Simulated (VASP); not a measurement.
A run of VASP 6.6.1:

Contents of INCAR:

```
  ALGO = Normal
  EDIFF = 1E-6
  ENCUT = 520
  GGA = PE
  GGA_COMPAT = F
  ISIF = 2
  ISMEAR = -1
  IVDW = 12
  LASPH = T
  LCHARG = F
  LREAL = F
  LWAVE = F
  NBANDS = 44
  NELECT = 65.0
  NELM = 120
  PREC = Accurate
  SIGMA = 0.05
```

Contents of KPOINTS:

```
k-points
0
Gamma
  1 1 1
```

POSCAR

```
H14SO6
1.0
    6.2144650000      0.0000000000      0.0000000000
    0.0000000000      6.2144650000      0.0000000000
    0.0000000000      0.0000000000      6.2144650000
O H S
6 14 1
Direct
    0.7884829989      0.2561765172      0.1328513396
    0.7042440500      0.6832607473      1.1394222994
    0.2533122320      0.6014677048      0.5445842884
    0.3976689868      0.5041141916      0.9337408771
    0.1257228096      0.0889376640      0.8210038998
    0.1465130144      0.7821429520      0.1247734117
    0.7189677631      0.1202838861      0.0466170459
    0.8237716360      0.3986666592      0.0959052791
    0.6395884441      1.0269266944      1.0342805052
    0.6304645694      0.6611832233      1.0086467620
    0.5721651019      0.5349133031      0.4052963529
    0.3015706099      0.7505553575      0.5206884261
    0.2517191745      0.5507312375      0.9923943574
    0.3705870095      0.5452440395      0.7685939176
    0.0093330641      0.6260876841      0.9332259495
    0.2192143652      0.0461503927      0.9278353004
    0.0045860746      0.7066738649      0.0811011085
    0.0912387470      0.9693674355      0.2977408353
    0.7761247348      0.9513127840      0.4528949797
    0.9667927971      1.2566809854      0.6299657332
    0.6033986836      1.0774539723      0.6348897290
```

Potentials or basis: VASP PAW PBE potentials, release 64 (O, H, S).

Launch:

```sh
$ cat potpaw_PBE.64/O/POTCAR potpaw_PBE.64/H/POTCAR potpaw_PBE.64/S/POTCAR > POTCAR
$ mpirun -np 1 vasp_gam > vasp.out
```

Hardware: 1 thread of Intel(R) Xeon(R) Processor (Emerald Rapids), with other jobs on the host.

Question: How long does it take, and how much memory?

Answer: Run time: 35 s on 1 thread of Intel(R) Xeon(R) Processor (Emerald Rapids), with other jobs on the host, peak memory 0.31 GiB. Counts: scf iterations 17, k points 1.
